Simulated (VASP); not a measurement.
Wanted: the native input for a VASP 6.6.1 run.

```
Task                   : single point
Functional             : LDA
Potentials or basis    : VASP PAW LDA potentials, release 64 (Al, As)
Cutoff                 : 500 eV
k mesh                 : 2 × 2 × 2
Occupations            : gaussian, width 0.01 eV
Spin                   : no spin polarisation
Dipole correction      : no
Further INCAR settings : ALGO = Normal; EDIFF = 1e-06; NBANDS = 11
```

The structure of AlAs lies in POSCAR:

```
AlAs
1.0
    0.0000000000      2.8389246373      2.8389246373
    2.8389246373      0.0000000000      2.8389246373
    2.8389246373      2.8389246373      0.0000000000
Al As
1 1
Direct
    0.0000000000      0.0000000000      0.0000000000
    0.2500000000      0.2500000000      0.2500000000
```

The input as run:

INCAR

```
PREC = Accurate ; ENCUT = 500
EDIFF = 1E-6 ; ISMEAR = 0
SIGMA = 0.01 ; LREAL = False
LASPH = True ; NELM = 120
ALGO = Normal ; ISIF = 2
LWAVE = False ; LCHARG = False
NBANDS = 11 ; GGA_COMPAT = False
```

KPOINTS

```
regular mesh
0
Gamma
  2 2 2
```

Potentials or basis: VASP PAW LDA potentials, release 64 (Al, As).

Launch:

```sh
$ cat potpaw_LDA.64/Al/POTCAR potpaw_LDA.64/As/POTCAR > POTCAR
$ mpirun -np 1 vasp_std > vasp.out
```

It gave:

```
Pressure               : 3.4 GPa
Band gap on the k mesh : 1.05 eV (least direct gap 1.69 eV)
```

Caveat: the k points lie up to 0.96 Å⁻¹ apart.

Wall time 3.5 s on 1 thread of Intel(R) Xeon(R) 6975P-C (Granite Rapids), on a shared host, peak memory 0.14 GiB.
